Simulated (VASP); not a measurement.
# Ir3O (Pm-3m) in VASP: further runs

Ir3O is run at these levels: PBE; tasks: relaxation of cell and atoms, single point.

Program: VASP 6.6.1. These are calculated values, not measurements. Logs are shortened: lines on timing, memory, paths and dates and some standing lists are left out, and cuts for length are marked.

### 1 The cell of the first run

It takes space group Pm-3m (No. 221, cubic). Conventional cell: a = 3.601 Å, b = 3.601 Å, c = 3.601 Å, α = 90.00°, β = 90.00°, γ = 90.00°. Within 3.4 Å of Ir (site symmetry 4/mmm) lie 8 Ir at 2.55 Å and 4 O at 2.55 Å. Within 3.4 Å of O (site symmetry m-3m) lie 12 Ir at 2.55 Å.

### 2 Relaxation of cell and atoms, PBE, collinear spin, ferromagnetic start

Input file INCAR:

```
PREC = Accurate ; ENCUT = 600
EDIFF = 1E-6 ; ISMEAR = 0
SIGMA = 0.1 ; LREAL = False
LASPH = True ; NELM = 150
ALGO = Normal ; ISIF = 3
LWAVE = False ; LCHARG = False
ISPIN = 2 ; MAGMOM = 0.4 0.4 0.4 0.57
LORBIT = 11 ; LMAXMIX = 4
GGA = PE ; IBRION = 2
NSW = 90 ; EDIFFG = -0.04
```

Input file KPOINTS:

```
regular mesh
0
Gamma
  6 6 6
```

Input file POSCAR:

```
Ir3O
1.0
    3.6013170011      0.0000000000      0.0000000000
    0.0000000000      3.6013170011      0.0000000000
    0.0000000000      0.0000000000      3.6013170011
Ir O
3 1
Direct
    0.0000000000      0.5000000000      0.5000000000
    0.5000000000      0.0000000000      0.5000000000
    0.5000000000      0.5000000000      0.0000000000
    0.0000000000      0.0000000000      0.0000000000
```

Potentials or basis: VASP PAW PBE potentials, release 64 (Ir, O).

On the command line:

```
$ cat potpaw_PBE.64/Ir/POTCAR potpaw_PBE.64/O/POTCAR > POTCAR
$ mpirun -np 1 vasp_std > vasp.out
```

OUTCAR:

```text
PREC = Accurate
   ENCUT = 600
   EDIFF = 1E-6
   ISMEAR = 0
   LREAL = False
   LASPH = True
   NELM = 150
   ISIF = 3
   ISPIN = 2
   LORBIT = 11
   GGA = PE
   IBRION = 2
   NSW = 90
   EDIFFG = -0.04

 ion  position               nearest neighbor table
   1  0.000  0.500  0.500-   2 2.55   3 2.55   4 2.55   3 2.55   4 2.55   2 2.55   4 2.55   4 2.55
                             2 2.55   3 2.55   3 2.55   2 2.55
   2  0.500  0.000  0.500-   1 2.55   3 2.55   4 2.55   3 2.55   4 2.55   1 2.55   3 2.55   3 2.55
                             1 2.55   4 2.55   4 2.55   1 2.55
   3  0.500  0.500  0.000-   1 2.55   2 2.55   4 2.55   1 2.55   2 2.55   2 2.55   4 2.55   2 2.55
                             1 2.55   4 2.55   1 2.55   4 2.55
   4  0.000  0.000  0.000-   1 2.55   2 2.55   3 2.55   1 2.55   2 2.55   1 2.55   3 2.55   1 2.55
                             2 2.55   3 2.55   2 2.55   3 2.55

  LATTYP: Found a simple cubic cell.
 ALAT       =     3.6013170011

  Lattice vectors:

 A1 = (   3.6013170011,   0.0000000000,   0.0000000000)
 A2 = (   0.0000000000,   3.6013170011,   0.0000000000)
 A3 = (   0.0000000000,   0.0000000000,   3.6013170011)

Analysis of symmetry for initial positions (statically):
=====================================================================
 Subroutine PRICEL returns:
 Original cell was already a primitive cell.

 Routine SETGRP: Setting up the symmetry group for a
 simple cubic supercell.

 Subroutine GETGRP returns: Found 48 space group operations
 (whereof 48 operations were pure point group operations)
 out of a pool of 48 trial point group operations.

The static configuration has the point symmetry O_h .

Analysis of symmetry for dynamics (positions and initial velocities):
=====================================================================
 Subroutine PRICEL returns:
 Original cell was already a primitive cell.

 Routine SETGRP: Setting up the symmetry group for a
 simple cubic supercell.

 Subroutine GETGRP returns: Found 48 space group operations
 (whereof 48 operations were pure point group operations)
 out of a pool of 48 trial point group operations.

The dynamic configuration has the point symmetry O_h .

Analysis of structural, dynamic, and magnetic symmetry:
=====================================================================
 Subroutine PRICEL returns:
 Original cell was already a primitive cell.

 Routine SETGRP: Setting up the symmetry group for a
 simple cubic supercell.

 Subroutine GETGRP returns: Found 48 space group operations
 (whereof 48 operations were pure point group operations)
 out of a pool of 48 trial point group operations.

The overall configuration has the point symmetry O_h .

 Subroutine INISYM returns: Found 48 space group operations
 (whereof 48 operations are pure point group operations),
 and found     1 'primitive' translations

----------------------------------------------------------------------------------------

                                     Primitive cell

  volume of cell :      46.7072

  direct lattice vectors                    reciprocal lattice vectors
     3.601317001  0.000000000  0.000000000     0.277676194  0.000000000  0.000000000
     0.000000000  3.601317001  0.000000000     0.000000000  0.277676194  0.000000000
     0.000000000  0.000000000  3.601317001     0.000000000  0.000000000  0.277676194

  length of vectors
     3.601317001  3.601317001  3.601317001     0.277676194  0.277676194  0.277676194

  position of ions in fractional coordinates (direct lattice)
     0.000000000  0.500000000  0.500000000
     0.500000000  0.000000000  0.500000000
     0.500000000  0.500000000  0.000000000
     0.000000000  0.000000000  0.000000000

  ion indices of the primitive-cell ions
   primitive index   ion index
                 1           1
                 2           2
                 3           3
                 4           4

----------------------------------------------------------------------------------------

 KPOINTS: regular mesh

Automatic generation of k-mesh.
 Grid dimensions read from file:
 generate k-points for:    6    6    6

 Generating k-lattice:

  Cartesian coordinates                     Fractional coordinates (reciprocal lattice)
     0.046279366  0.000000000  0.000000000     0.166666667  0.000000000  0.000000000
     0.000000000  0.046279366  0.000000000     0.000000000  0.166666667  0.000000000
     0.000000000  0.000000000  0.046279366     0.000000000  0.000000000  0.166666667

  Length of vectors
     0.046279366  0.046279366  0.046279366

  Shift w.r.t. Gamma in fractional coordinates (k-lattice)
     0.000000000  0.000000000  0.000000000

 Subroutine IBZKPT returns following result:
 ===========================================

 Found     20 irreducible k-points:

 Following reciprocal coordinates:
            Coordinates               Weight
  0.000000  0.000000  0.000000      1.000000
  0.166667  0.000000  0.000000      6.000000
  0.333333  0.000000  0.000000      6.000000
  0.500000  0.000000  0.000000      3.000000
  0.166667  0.166667  0.000000     12.000000
  0.333333  0.166667  0.000000     24.000000
[... 12 lines left out ...]
  0.500000  0.500000  0.333333      6.000000
  0.500000  0.500000  0.500000      1.000000
   k-points           NKPTS =     20   k-points in BZ     NKDIM =     20   number of bands    NBANDS=     21
   number of dos      NEDOS =    301   number of ions     NIONS =      4
   total plane-waves  NPLWV =  27000
   dimension x,y,z NGX =    30 NGY =   30 NGZ =   30
   dimension x,y,z NGXF=    60 NGYF=   60 NGZF=   60
   ions per type =               3   1
   NGX,Y,Z   is equivalent  to a cutoff of  13.85, 13.85, 13.85 a.u.
   NGXF,Y,Z  is equivalent  to a cutoff of  27.70, 27.70, 27.70 a.u.
 SYSTEM =  unknown system
   PREC   = accura    normal or accurate (medium, high low for compatibility)
   ISTART =      0    job   : 0-new  1-cont  2-samecut
   ICHARG =      2    charge: 1-file 2-atom 10-const
   ISPIN  =      2    spin polarized calculation?
   LNONCOLLINEAR =      F non collinear calculations
   LSORBIT =      F    spin-orbit coupling
   LASPH  =      T    aspherical Exc in radial PAW
   ENCUT  =  600.0 eV  44.10 Ry    6.64 a.u.   7.19  7.19  7.19*2*pi/ulx,y,z
   NELM   =    150;   NELMIN=  2; NELMDL= -5     # of ELM steps
   EDIFF  = 0.1E-05   stopping-criterion for ELM
   LREAL  =      F    real-space projection
   EDIFFG = -.4E-01   stopping-criterion for IOM
   NSW    =     90    number of steps for IOM
   IBRION =      2    ionic relax: 0-MD 1-quasi-New 2-CG
   NFREE  =      1    steps in history (QN), initial steepest desc. (CG)
   ISIF   =      3    stress and relaxation
   ISYM   =      2    0-nonsym 1-usesym 2-fastsym
   POTIM  = 0.5000    time-step for ionic-motion
   TEBEG  =    0.0;   TEEND  =   0.0 temperature during run
   PSTRESS=    0.0 pullay stress
   NELECT =      33.0000    total number of electrons
   NUPDOWN=      -1.0000    fix difference up-down
   EMIN   =  10.00;   EMAX   =-10.00  energy-range for DOS
   EFERMI =   0.00;   METHOD = LEGACY
   ISMEAR =     0;   SIGMA  =   0.10  broadening in eV -4-tet -1-fermi 0-gaus
   EFERMI_NEDOS =   21; number of points for ismear=-14 and -15
   IALGO  =     38    algorithm
   IMIX   =      4    mixing-type and parameters
     AMIX     =   0.40;   BMIX     =  1.00
     AMIX_MAG =   1.60;   BMIX_MAG =  1.00
  volume/ion in A,a.u.               =      11.68        78.80
  Fermi-wavevector in a.u.,A,eV,Ry     =   1.458092  2.755393 28.926407  2.126031
  Thomas-Fermi vector in A             =   2.574817
   LORBIT       =     11    0 simple, 1 ext, 2 COOP (PROOUT), +10 PAW based schemes
   GGA     = PE    functional components
   LHFCALC =     F    Hartree Fock is set to
   AEXX    =    0.0000 exact exchange contribution
   IVDW    =     0    specifies the selected vdW correction
   LEPSILON=     F    determine dielectric tensor
   LRPA    =     F    only Hartree local field effects (RPA)
 conjugate gradient relaxation of ions
 spin polarized calculation
 Gauss-broadening in eV      SIGMA  =   0.10
  energy-cutoff  :      600.00
  volume of cell :       46.71
 maximum number of plane-waves:      1596
 NGX is ok and might be reduce to    30

--------------------------------------- Ionic step        1  -------------------------------------------

 number of electron      33.0000005 magnetization       0.0196358

 number of electron      33.0000005 magnetization      -0.0015960

 Free energy of the ion-electron system (eV)
  ---------------------------------------------------
  ext. energy  EPLUGINS =         0.00000000
  ---------------------------------------------------
  free energy    TOTEN  =       -25.32471251 eV

  energy without entropy =      -25.28688490  energy(sigma->0) =      -25.30579871

 E-fermi :  10.3889     XC(G=0): -14.0790

 val. band max:       10.3800272138   @ k =   0.3333   0.3333   0.1667
 cond. band min:      10.3981398180   @ k =   0.1667   0.0000   0.0000
 fundamental gap:      0.0181126042
 Fermi energy:        10.3889372134

 spin component 1

 k-point     1 :       0.0000    0.0000    0.0000
  band No.  band energies     occupation
      1      -9.2680      1.00000
      2      -0.1367      1.00000
      3       3.2477      1.00000
      4       3.2477      1.00000
      5       3.2477      1.00000
      6       3.8270      1.00000
[... 2077 lines left out ...]
  energy  without entropy=      -26.6790970227  energy(sigma->0) =      -26.70592019

--------------------------------------- Ionic step        5  -------------------------------------------

 number of electron      33.0000011 magnetization      -0.0048320

 Free energy of the ion-electron system (eV)
  ---------------------------------------------------
  ext. energy  EPLUGINS =         0.00000000
  ---------------------------------------------------
  free energy    TOTEN  =       -26.73524423 eV

  energy without entropy =      -26.68233429  energy(sigma->0) =      -26.70878926

 E-fermi :   7.7322     XC(G=0): -13.1117

 val. band max:        7.7303347113   @ k =   0.3333   0.3333   0.1667
 cond. band min:       7.7359501752   @ k =   0.5000   0.5000   0.0000
 fundamental gap:      0.0056154639
 Fermi energy:         7.7321577626

 spin component 1

 k-point     1 :       0.0000    0.0000    0.0000
  band No.  band energies     occupation
      1     -10.6348      1.00000
      2      -1.0888      1.00000
      3       2.1197      1.00000
      4       2.1197      1.00000
      5       2.1197      1.00000
      6       2.5965      1.00000
[... 983 lines left out ...]
  FREE ENERGIE OF THE ION-ELECTRON SYSTEM (eV)
  ---------------------------------------------------
  free  energy   TOTEN  =       -26.7352442330 eV

  energy  without entropy=      -26.6823342907  energy(sigma->0) =      -26.70878926

 reached required accuracy - stopping structural energy minimisation

 total charge

# of ion       s       p       d       tot
------------------------------------------
    1        0.638   0.528   6.965   8.131
    2        0.638   0.528   6.965   8.131
    3        0.638   0.528   6.965   8.131
    4        1.649   3.059   0.000   4.709
--------------------------------------------------
tot          3.562   4.644  20.895  29.101

 magnetization (x)

# of ion       s       p       d       tot
------------------------------------------
    1       -0.000   0.000  -0.002  -0.002
    2       -0.000   0.000  -0.002  -0.002
    3       -0.000   0.000  -0.002  -0.002
    4       -0.000  -0.002   0.000  -0.002
--------------------------------------------------
tot         -0.000  -0.002  -0.006  -0.008
```

Run time: 6.4 min. Hardware: 1 thread of Intel Xeon Platinum 8375C at 2.90GHz (Ice Lake), shared host; peak memory 0.22 GiB.

Results:

```yaml
Free_energy: -26.7352 eV
Relaxed_volume: 13.76 Å³/atom
Relaxed_cell: a = 3.804 Å, b = 3.804 Å, c = 3.804 Å, α = 90.00°, β = 90.00°, γ = 90.00°
Space_group_after_relaxing_to_0.1_Å: Pm-3m (No. 221)
Pressure_after_relaxing: 0.0 GPa
Net_moment: 0.00 μB per cell
Valence_electrons_inside_the_program's_atomic_spheres: Ir 8.13; O 4.71
```

Final structure:
```yaml
crystal:
  lattice:
    - [3.80367, 0.00000, 0.00000]
    - [0.00000, 3.80367, 0.00000]
    - [0.00000, 0.00000, 3.80367]
  atoms:
    - { symbol: Ir, position: [0.00000, 0.50000, 0.50000] }
    - { symbol: Ir, position: [0.50000, 0.00000, 0.50000] }
    - { symbol: Ir, position: [0.50000, 0.50000, 0.00000] }
    - { symbol: O, position: [0.00000, 0.00000, 0.00000] }
```

Levels at points of the mesh, in eV from the Fermi level:
Spin up:
```
           k point  band 14  band 15  band 16  band 17  band 18  band 19
(0.00, 0.00, 0.00)    -1.02     0.41     0.41     1.79     2.30     2.30
(0.50, 0.00, 0.00)    -1.92    -1.77    -0.70     0.24     0.24     0.58
(0.50, 0.50, 0.00)    -1.53    -0.86    -0.66     0.01     0.15     0.17
(0.50, 0.50, 0.50)    -1.39    -0.17    -0.17    -0.06     1.75     1.75
```
Spin down:
```csv
k point,band 13,band 14,band 15,band 16,band 17,band 18,band 19,band 20
"(0.00, 0.00, 0.00)",-1.02,-1.02,0.41,0.41,1.79,2.30,2.30,2.30
"(0.50, 0.00, 0.00)",-1.95,-1.92,-1.78,-0.70,0.24,0.24,0.58,0.95
"(0.50, 0.50, 0.00)",-1.81,-1.54,-0.86,-0.66,0.00,0.15,0.17,0.17
"(0.50, 0.50, 0.50)",-1.39,-1.39,-0.17,-0.17,-0.06,1.75,1.75,1.75
```

Caveat: the volume moved by over 15 % at a fixed basis, so the end points are rough; spin-orbit coupling is left out, which moves the levels of the heavy elements.

### 3 Single point, PBE, collinear spin, ferromagnetic start

This run uses another cell than the first one, of 13.90 Å³/atom.

Input file INCAR:

```
PREC = Accurate
ENCUT = 520
EDIFF = 1E-7
ISMEAR = 0
SIGMA = 0.1
LREAL = F
LASPH = T
NELM = 150
ALGO = Normal
ISIF = 2
LWAVE = F
LCHARG = F
ISPIN = 2
MAGMOM = 0.74 0.74 0.74 0.95
LORBIT = 11
LMAXMIX = 4
GGA = PE
NBANDS = 28
```

Input file KPOINTS:

```
Automatic mesh
0
Gamma
  12 12 12
```

Input file POSCAR:

```
Ir3O
1.0
    3.8165661532      0.0000000000      0.0000000000
    0.0000000000      3.8165661532      0.0000000000
    0.0000000000      0.0000000000      3.8165661532
Ir O
3 1
Direct
    0.0000000000      0.5000000000      0.5000000000
    0.5000000000      0.0000000000      0.5000000000
    0.5000000000      0.5000000000      0.0000000000
    0.0000000000      0.0000000000      0.0000000000
```

Potentials or basis: VASP PAW PBE potentials, release 64 (Ir, O).

On the command line:

```
$ cat potpaw_PBE.64/Ir/POTCAR potpaw_PBE.64/O/POTCAR > POTCAR
$ mpirun -np 1 vasp_std > vasp.out
```

It took 5.2 min on 1 thread of Intel Xeon Platinum 8375C at 2.90GHz (Ice Lake), shared host; peak memory 0.3 GiB.

The run converged. Its results:

| Property | Result |
| --- | --- |
| Free energy | -26.8506 eV |
| Pressure | 0.2 GPa |
| Net moment | 3.11 μB per cell |
| Site moments | Ir +0.73; O +0.78 μB |
| Valence electrons inside the program's atomic spheres | Ir 8.10; O 4.72 |

Levels at points of the mesh, in eV from the Fermi level:
Spin up:
```csv
k point,band 14,band 15,band 16,band 17,band 18,band 19,band 20,band 21,band 22,band 23
"(0.00, 0.00, 0.00)",-1.42,0.12,0.12,1.52,2.05,2.05,2.05,5.36,5.36,5.36
"(0.50, 0.00, 0.00)",-2.17,-2.08,-0.92,-0.28,-0.28,0.29,0.45,2.06,8.13,8.13
"(0.50, 0.50, 0.00)",-1.72,-1.08,-0.83,-0.48,-0.44,-0.27,-0.27,3.20,4.55,4.55
"(0.50, 0.50, 0.50)",-1.64,-0.64,-0.64,-0.08,1.50,1.50,1.50,5.03,5.03,5.03
```
Spin down:
| k point | band 13 | band 14 | band 15 | band 16 | band 17 | band 18 |
| --- | --- | --- | --- | --- | --- | --- |
| (0.00, 0.00, 0.00) | -0.64 | -0.64 | 0.72 | 0.72 | 1.92 | 2.46 |
| (0.50, 0.00, 0.00) | -1.56 | -1.56 | -1.38 | -0.50 | 0.80 | 0.80 |
| (0.50, 0.50, 0.00) | -1.52 | -1.36 | -0.58 | -0.47 | 0.41 | 0.73 |
| (0.50, 0.50, 0.50) | -1.05 | -1.05 | 0.03 | 0.24 | 0.24 | 1.91 |

Caveat: spin-orbit coupling is left out, which moves the levels of the heavy elements.
